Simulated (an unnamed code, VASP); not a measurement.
# TiO2: VASP beside the unnamed code

File INCAR:

```
PREC = Accurate ; ENCUT = 520
EDIFF = 1E-8 ; ISMEAR = -1
SIGMA = 0.05 ; LREAL = F
LASPH = T ; NELM = 80
ALGO = Normal ; ISIF = 2
LWAVE = F ; LCHARG = F
GGA = PE ; LEFG = T
NBANDS = 33
```

KPOINTS

```
regular mesh
0
Gamma
  7 7 10
```

POSCAR

```
TiO2
1.0
    4.5002185834      0.0000000000      0.0000000000
    0.0000000000      4.5002185834      0.0000000000
    0.0000000000      0.0000000000      2.8985952957
Ti O
2 4
Direct
    0.0000000000      0.0000000000      0.0000000000
    0.5000000000      0.5000000000      0.5000000000
    0.3060000000      0.3060000000      0.0000000000
    0.1940000000      0.8060000000      0.5000000000
    0.6940000000      0.6940000000      0.0000000000
    0.8060000000      0.1940000000      0.5000000000
```

Input for the unnamed code:

```yaml
crystal:
  lattice:
    - [4.5002185834, 0.0, 0.0]
    - [0.0, 4.5002185834, 0.0]
    - [0.0, 0.0, 2.8985952957]
  atoms:
    - { symbol: Ti, position: [0.0, 0.0, 0.0] }
    - { symbol: Ti, position: [0.5, 0.5, 0.5] }
    - { symbol: O, position: [0.306, 0.306, 0.0] }
    - { symbol: O, position: [0.194, 0.806, 0.5] }
    - { symbol: O, position: [0.694, 0.694, 0.0] }
    - { symbol: O, position: [0.806, 0.194, 0.5] }
kpoints:
  mp_grid: { grid: [7, 7, 10] }
scf:
  occupations: { method: fermi_dirac, width: 0.05 }
hamiltonian:
  xc: pbe
  pseudopotentials: { kind: all_electron, datasets: crystal }
output:
  forces: true
  stress: true
  eigenvalues: true
  efg: { contact_densities: true }
```

Change from the starting cell: volume scaled by 0.94, crystal datasets.

Alike in both runs: task electric field gradients; functional PBE; k mesh 7 × 7 × 10; occupations fermi-dirac, width 0.05 eV; no spin polarisation.

|  | VASP | unnamed code |
| --- | --- | --- |
| version | VASP 6.6.1 | unnamed code |
| potentials or method | VASP PAW PBE potentials, release 64 (Ti_sv, O), cutoff 520 eV | all-electron PAW with datasets made for the crystal, scalar-relativistic |

```csv
,VASP,unnamed code,unnamed code less VASP
gap on the k mesh at the Fermi level (eV),2.06,2.09,+0.022
pressure (GPa),23.8,23.0,-0.82
"traceless stress, the component that is largest in VASP (GPa)",2.93,2.66,-0.265
rms of the force components (eV/Å),0.299,0.283,-0.0154
size of Vzz on the site where it differs most (V/Å²),28.0,27.3,-0.74
```

Atom by atom the forces differ by 0.015 eV/Å (rms over components). The unnamed code ran all-electron here, and VASP with PAW potentials.

How long it took:

- unnamed code: 18 s of wall time on 2 threads of an Arm Neoverse V1, started by `dft run input.yaml --threads 2 --pin off --max-ram 6144MiB --backend cpu --events-out ev --progress --plain --runs-dir out`.

Each time is that of a single run on a shared host, so it is rough. A time includes anything else that the run computed. The unnamed code was a development build. These times show the scale of the cost.
